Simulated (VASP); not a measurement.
AlCu3, 4 atoms in the cell. It takes space group Pm-3m (No. 221, cubic). The conventional cell has a = 3.640 Å, b = 3.640 Å, c = 3.640 Å, α = 90.00°, β = 90.00°, γ = 90.00°. Within 3.4 Å of Al (site symmetry m-3m) lie 12 Cu at 2.57 Å. Within 3.4 Å of Cu (site symmetry 4/mmm) lie 4 Al at 2.57 Å and 8 Cu at 2.57 Å. 

| Property | Result |
| --- | --- |
| Program | VASP 6.6.1 |
| Task | relaxation of cell and atoms |
| Functional | PBEsol |
| Potentials or basis | VASP PAW PBE potentials, release 64 (Al, Cu) |
| Cutoff | 600 eV |
| k mesh | 5 × 5 × 5 |
| Occupations | fermi-dirac, width 0.1 eV |
| Spin | no spin polarisation |
| Target pressure | 20 GPa |
| Dipole correction | no |
| Further INCAR settings | ALGO = Normal; EDIFF = 1e-07; IBRION = 2; EDIFFG = -0.03; NSW = 80; ISIF = 3 |

Potentials or basis: VASP PAW PBE potentials, release 64 (Al, Cu).

The run is started by

```console
$ cat potpaw_PBE.64/Al/POTCAR potpaw_PBE.64/Cu/POTCAR > POTCAR
$ mpirun -np 1 vasp_std > vasp.out
```

Hardware: 1 thread of Intel Xeon 8481C (shared host).

Q: How long does it take, and how much memory?

A: Wall time 41 s on 1 thread of Intel Xeon 8481C, on a shared host, peak memory 0.18 GiB. Counts: scf iterations 48, k points 10, ion steps 4.
